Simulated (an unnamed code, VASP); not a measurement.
# Two plane-wave programs on YN

INCAR

```
  PREC = Accurate
  ENCUT = 520
  EDIFF = 1E-8
  ISMEAR = -1
  SIGMA = 0.08
  LREAL = F
  LASPH = T
  NELM = 120
  ALGO = Normal
  ISIF = 2
  LWAVE = F
  LCHARG = F
  GGA = PE
  LEFG = T
  NBANDS = 15
  GGA_COMPAT = F
```

KPOINTS

```
Automatic mesh
0
Gamma
  12 12 12
```

POSCAR

```
YN
1.0
    0.0000000000      2.6910906138      2.6910906138
    2.6910906138      0.0000000000      2.6910906138
    2.6910906138      2.6910906138      0.0000000000
Y N
1 1
Direct
    0.0000000000      0.0000000000      0.0000000000
    0.2500000000      0.2500000000      0.2500000000
```

Input for the unnamed code:

```yaml
crystal:
  lattice:
    - [0.0, 2.6910906138, 2.6910906138]
    - [2.6910906138, 0.0, 2.6910906138]
    - [2.6910906138, 2.6910906138, 0.0]
  atoms:
    - { symbol: "Y", position: [0.0, 0.0, 0.0] }
    - { symbol: "N", position: [0.25, 0.25, 0.25] }
kpoints:
  mp_grid: { grid: [12, 12, 12] }
scf:
  occupations: { method: fermi_dirac, width: 0.08 }
hamiltonian:
  xc: pbe
  pseudopotentials: { kind: paw }
output:
  forces: true
  stress: true
  eigenvalues: true
  efg: { contact_densities: true }
```

Change from the starting cell: volume scaled by 1.06, PAW files.

Alike in both runs: task electric field gradients; functional PBE; k mesh 12 × 12 × 12; occupations fermi-dirac, width 0.08 eV; no spin polarisation.

|  | VASP | unnamed code |
| --- | --- | --- |
| version | VASP 6.6.1 | unnamed code |
| potentials or method | VASP PAW PBE potentials, release 64 (Y_sv, N) | PAW with the unnamed code's default frozen-core files, scalar-relativistic |
| plane-wave cutoff (eV) | 520 | 420 |
| valence electrons in the cell | 16 | 16 |

|  | VASP | unnamed code | unnamed code less VASP |
| --- | --- | --- | --- |
| pressure (GPa) | -5.9 | -5.8 | +0.11 |

With one functional, cell and mesh, what is left measures potentials, basis and numerics.
